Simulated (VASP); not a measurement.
# Ta (I4/mmm) in VASP: a series of runs

Runs on Ta. Level: PBEsol. Tasks: single point.

Program: VASP 6.6.1. These are calculated values, not measurements. Logs are shortened: lines on timing, memory, paths and dates and some standing lists are left out, and cuts for length are marked.

### 1 The cell of the first run

It takes space group I4/mmm (No. 139, tetragonal). Conventional cell: a = 3.486 Å, b = 3.486 Å, c = 2.963 Å, α = 90.00°, β = 90.00°, γ = 90.00°. Within 3.8 Å of Ta (site symmetry 4/mmm) lie 14 Ta at 2.88 to 3.49 Å.

### 2 Single point, PBEsol

The input, INCAR:

```
PREC = Accurate ; ENCUT = 500
EDIFF = 1E-6 ; ISMEAR = -1
SIGMA = 0.1 ; LREAL = F
LASPH = T ; NELM = 120
ALGO = Normal ; ISIF = 2
LWAVE = F ; LCHARG = F
GGA = PS ; NBANDS = 12
GGA_COMPAT = F
```

The input, KPOINTS:

```
regular mesh
0
Gamma
  13 13 13
```

The input, POSCAR:

```
Ta
1.0
   -1.7432021208      1.7432021208      1.4817218027
    1.7432021208     -1.7432021208      1.4817218027
    1.7432021208      1.7432021208     -1.4817218027
Ta
1
Direct
    0.0000000000      0.0000000000      0.0000000000
```

Potentials or basis: VASP PAW PBE potentials, release 64 (Ta_pv).

On the command line:

```
> cat potpaw_PBE.64/Ta_pv/POTCAR > POTCAR
> mpirun -np 1 vasp_std > vasp.out
```

OUTCAR:

```text
PREC = Accurate
   ENCUT = 500
   EDIFF = 1E-6
   ISMEAR = -1
   LREAL = F
   LASPH = T
   NELM = 120
   ISIF = 2
   GGA = PS

 ion  position               nearest neighbor table
   1  0.000  0.000  0.000-

  LATTYP: Found a body centered tetragonal cell.
 ALAT       =     3.4864042416
 C/A-ratio  =     0.8500000000

  Lattice vectors:

 A1 = (  -1.7432021208,   1.7432021208,   1.4817218027)
 A2 = (   1.7432021208,  -1.7432021208,   1.4817218027)
 A3 = (   1.7432021208,   1.7432021208,  -1.4817218027)

Analysis of symmetry for initial positions (statically):
=====================================================================
 Subroutine PRICEL returns:
 Original cell was already a primitive cell.

 Routine SETGRP: Setting up the symmetry group for a
 body centered tetragonal supercell.

 Subroutine GETGRP returns: Found 16 space group operations
 (whereof 16 operations were pure point group operations)
 out of a pool of 16 trial point group operations.

The static configuration has the point symmetry D_4h.

Analysis of symmetry for dynamics (positions and initial velocities):
=====================================================================
 Subroutine PRICEL returns:
 Original cell was already a primitive cell.

 Routine SETGRP: Setting up the symmetry group for a
 body centered tetragonal supercell.

 Subroutine GETGRP returns: Found 16 space group operations
 (whereof 16 operations were pure point group operations)
 out of a pool of 16 trial point group operations.

The dynamic configuration has the point symmetry D_4h.

 Subroutine INISYM returns: Found 16 space group operations
 (whereof 16 operations are pure point group operations),
 and found     1 'primitive' translations

----------------------------------------------------------------------------------------

                                     Primitive cell

  volume of cell :      18.0104

  direct lattice vectors                    reciprocal lattice vectors
    -1.743202121  1.743202121  1.481721803     0.000000000  0.286828472  0.337445261
     1.743202121 -1.743202121  1.481721803     0.286828472  0.000000000  0.337445261
     1.743202121  1.743202121 -1.481721803     0.286828472  0.286828472  0.000000000

  length of vectors
[... 82 lines left out ...]
   EDIFFG = 0.1E-04   stopping-criterion for IOM
   NSW    =      0    number of steps for IOM
   IBRION =     -1    ionic relax: 0-MD 1-quasi-New 2-CG
   NFREE  =      0    steps in history (QN), initial steepest desc. (CG)
   ISIF   =      2    stress and relaxation
   ISYM   =      2    0-nonsym 1-usesym 2-fastsym
   POTIM  = 0.5000    time-step for ionic-motion
   TEBEG  =    0.0;   TEEND  =   0.0 temperature during run
   PSTRESS=    0.0 pullay stress
   NELECT =      11.0000    total number of electrons
   NUPDOWN=      -1.0000    fix difference up-down
   EMIN   =  10.00;   EMAX   =-10.00  energy-range for DOS
   EFERMI =   0.00;   METHOD = LEGACY
   ISMEAR =    -1;   SIGMA  =   0.10  broadening in eV -4-tet -1-fermi 0-gaus
   EFERMI_NEDOS =   21; number of points for ismear=-14 and -15
   IALGO  =     38    algorithm
   IMIX   =      4    mixing-type and parameters
     AMIX     =   0.40;   BMIX     =  1.00
     AMIX_MAG =   1.60;   BMIX_MAG =  1.00
  volume/ion in A,a.u.               =      18.01       121.54
  Fermi-wavevector in a.u.,A,eV,Ry     =   1.388988  2.624806 26.249534  1.929286
  Thomas-Fermi vector in A             =   2.513061
   LORBIT       =      0    0 simple, 1 ext, 2 COOP (PROOUT), +10 PAW based schemes
   GGA     = PS    functional components
   LHFCALC =     F    Hartree Fock is set to
   AEXX    =    0.0000 exact exchange contribution
   IVDW    =     0    specifies the selected vdW correction
   LEPSILON=     F    determine dielectric tensor
   LRPA    =     F    only Hartree local field effects (RPA)
 non-spin polarized calculation
  energy-cutoff  :      500.00
  volume of cell :       18.01
 maximum number of plane-waves:       473
 NGX is ok and might be reduce to    24

 number of electron      11.0000000 magnetization

 Free energy of the ion-electron system (eV)
  ---------------------------------------------------
  ext. energy  EPLUGINS =         0.00000000
  ---------------------------------------------------
  free energy    TOTEN  =       -12.48344237 eV

  energy without entropy =      -12.44224971  energy(sigma->0) =      -12.46284604

 E-fermi :   5.4884     XC(G=0): -12.7228

 val. band max:        5.4867222169   @ k =  -0.4615   0.4615   0.0000
 cond. band min:       5.4926046086   @ k =   0.3077   0.1538   0.1538
 fundamental gap:      0.0058823916
 Fermi energy:         5.4884170539

 k-point     1 :       0.0000    0.0000    0.0000
  band No.  band energies     occupation
      1     -27.7273      2.00000
      2     -27.7273      2.00000
      3     -27.6397      2.00000
      4      -2.6008      2.00000
      5       4.8032      1.99789
      6       7.0601      0.00000
      7       7.0601      0.00000
      8       7.5564      0.00000
      9      10.5486      0.00000
     10      19.5874      0.00000
     11      19.5874      0.00000
     12      19.9797      0.00000
[... 331 lines left out ...]
 k-point    24 :       0.4615    0.1538    0.0000
  band No.  band energies     occupation
      1     -28.7862      2.00000
      2     -28.1958      2.00000
      3     -27.8719      2.00000
      4       1.6608      2.00000
      5       3.5044      2.00000
      6       6.1798      0.00199
      7       8.9006      0.00000
      8      11.0295      0.00000
      9      13.8889      0.00000
     10      16.2115      0.00000
     11      19.2242      0.00000
     12      20.0006      0.00000

 [... further k-points ...]

------------------------ aborting loop because EDIFF is reached ----------------------------------------

  FORCE on cell =-STRESS in cart. coord.  units (eV):
  Direction    XX          YY          ZZ          XY          YZ          ZX
  --------------------------------------------------------------------------------------
  -------------------------------------------------------------------------------------
  Total       -0.6172773     -0.6172773      0.8798649      0.0000000     -0.0000000      0.0000000
  in kB      -54.9121879    -54.9121879     78.2716340      0.0000000     -0.0000000      0.0000000
  external PRESSURE =     -10.5175806 kB  Pullay stress =       0.0000000 kB

 VOLUME and BASIS-vectors are now :
 -----------------------------------------------------------------------------
  energy-cutoff  :      500.00
  volume of cell :       18.01
      direct lattice vectors                 reciprocal lattice vectors
    -1.743202121  1.743202121  1.481721803     0.000000000  0.286828472  0.337445261
     1.743202121 -1.743202121  1.481721803     0.286828472  0.000000000  0.337445261
     1.743202121  1.743202121 -1.481721803     0.286828472  0.286828472  0.000000000

 POSITION                                       TOTAL-FORCE (eV/Angst)
 -----------------------------------------------------------------------------------
      0.00000      0.00000      0.00000        -0.000000     -0.000000      0.000000
 -----------------------------------------------------------------------------------
    total drift:                               -0.000000      0.000000      0.000000

  FREE ENERGIE OF THE ION-ELECTRON SYSTEM (eV)
  ---------------------------------------------------
  free  energy   TOTEN  =       -12.4834423680 eV

  energy  without entropy=      -12.4422497065  energy(sigma->0) =      -12.46284604
```

stdout:

```text
POSCAR found type information on POSCAR Ta
 POSCAR found :  1 types and       1 ions
 scaLAPACK will be used
 -----------------------------------------------------------------------------
|                                                                             |
|                                                                             |
|     You enforced a specific xc type in the INCAR file but a different       |
|     I HOPE YOU KNOW WHAT YOU ARE DOING!                                     |
|                                                                             |
 -----------------------------------------------------------------------------

 LDA part: xc-table for (Slater+PW92), standard interpolation
 POSCAR, INCAR and KPOINTS ok, starting setup
 FFT: planning ... GRIDC
 FFT: planning ... GRID_SOFT
 FFT: planning ... GRID
 WAVECAR not read
 entering main loop
```

It used 32 s of CPU time on 1 thread of Intel Xeon 8481C, with other jobs on the host.

Results:

- Free energy: -12.4834 eV
- Pressure: -1.1 GPa
- Band gap on the k mesh: zero (an odd number of electrons rules out a gap without spin polarisation)

Levels at points of the mesh, in eV from the Fermi level:
| k point | band 1 | band 2 | band 3 | band 4 | band 5 | band 6 | band 7 | band 8 | band 9 | band 10 |
| --- | --- | --- | --- | --- | --- | --- | --- | --- | --- | --- |
| (0.00, 0.00, 0.00) | -33.22 | -33.22 | -33.13 | -8.09 | -0.69 | 1.57 | 1.57 | 2.07 | 5.06 | 14.10 |

Caveat: the stress differs along the axes, from -5 to 8 GPa; the PAW data sets were made with another functional, which shifts forces and pressure a little; spin-orbit coupling is left out, which moves the levels of the heavy elements.

### 3 Single point, PBEsol

The input, INCAR:

```
SYSTEM = Ta
  PREC = Accurate
  ENCUT = 500
  EDIFF = 1E-6
  ISMEAR = -1
  SIGMA = 0.1
  LREAL = .FALSE.
  LASPH = .TRUE.
  NELM = 120
  ALGO = Normal
  ISIF = 2
  LWAVE = .FALSE.
  LCHARG = .TRUE.
  GGA = PS
  LELF = .TRUE.
  LVHAR = .TRUE.
  NBANDS = 12
  GGA_COMPAT = .FALSE.
```

The input, KPOINTS:

```
regular mesh
0
G
  13 13 13
  0 0 0
```

The input, POSCAR:

```
Ta
1.0
   -1.5936295752      1.5936295752      1.7729129024
    1.5936295752     -1.5936295752      1.7729129024
    1.5936295752      1.5936295752     -1.7729129024
Ta
1
Direct
    0.0000000000      0.0000000000      0.0000000000
```

Potentials or basis: VASP PAW PBE potentials, release 64 (Ta_pv).

On the command line:

```
> cat potpaw_PBE.64/Ta_pv/POTCAR > POTCAR
> mpirun -np 1 vasp_std > vasp.out
```

OUTCAR:

```text
SYSTEM = Ta
   PREC = Accurate
   ENCUT = 500
   EDIFF = 1E-6
   ISMEAR = -1
   LREAL = .FALSE.
   LASPH = .TRUE.
   NELM = 120
   ISIF = 2
   GGA = PS

 ion  position               nearest neighbor table
   1  0.000  0.000  0.000-

  LATTYP: Found a body centered tetragonal cell.
 ALAT       =     3.1872591504
 C/A-ratio  =     1.1125000000

  Lattice vectors:

 A1 = (  -1.5936295752,   1.5936295752,   1.7729129024)
 A2 = (   1.5936295752,  -1.5936295752,   1.7729129024)
[... 540 lines left out ...]

 [... further k-points ...]

------------------------ aborting loop because EDIFF is reached ----------------------------------------

  FORCE on cell =-STRESS in cart. coord.  units (eV):
  Direction    XX          YY          ZZ          XY          YZ          ZX
  --------------------------------------------------------------------------------------
  -------------------------------------------------------------------------------------
  Total        0.1168094      0.1168094     -1.1186490      0.0000000     -0.0000000      0.0000000
  in kB       10.3912114     10.3912114    -99.5135607      0.0000000     -0.0000000      0.0000000
  external PRESSURE =     -26.2437126 kB  Pullay stress =       0.0000000 kB

 VOLUME and BASIS-vectors are now :
 -----------------------------------------------------------------------------
  energy-cutoff  :      500.00
  volume of cell :       18.01
      direct lattice vectors                 reciprocal lattice vectors
    -1.593629575  1.593629575  1.772912902     0.000000000  0.313749197  0.282021750
     1.593629575 -1.593629575  1.772912902     0.313749197  0.000000000  0.282021750
     1.593629575  1.593629575 -1.772912902     0.313749197  0.313749197  0.000000000

 POSITION                                       TOTAL-FORCE (eV/Angst)
 -----------------------------------------------------------------------------------
      0.00000      0.00000      0.00000         0.000000     -0.000000     -0.000000
 -----------------------------------------------------------------------------------
    total drift:                                0.000000      0.000000     -0.000000

  FREE ENERGIE OF THE ION-ELECTRON SYSTEM (eV)
  ---------------------------------------------------
  free  energy   TOTEN  =       -12.5231773511 eV

  energy  without entropy=      -12.4804868060  energy(sigma->0) =      -12.50183208
```

Run time: 26 s. Hardware: 1 thread of Intel Xeon (Emerald Rapids), shared host; peak memory 0.17 GiB.

Results:

| Property | Result |
| --- | --- |
| Free energy | -12.5232 eV |
| Pressure | -2.6 GPa |
| Band gap on the k mesh | zero (an odd number of electrons rules out a gap without spin polarisation) |

Stress tensor (GPa, compression positive):
```
 1.04  0.00  0.00
 0.00  1.04  0.00
 0.00  0.00 -9.95
```

Caveat: the stress differs along the axes, from -10 to 1 GPa; the PAW data sets were made with another functional, which shifts forces and pressure a little; spin-orbit coupling is left out, which moves the levels of the heavy elements.
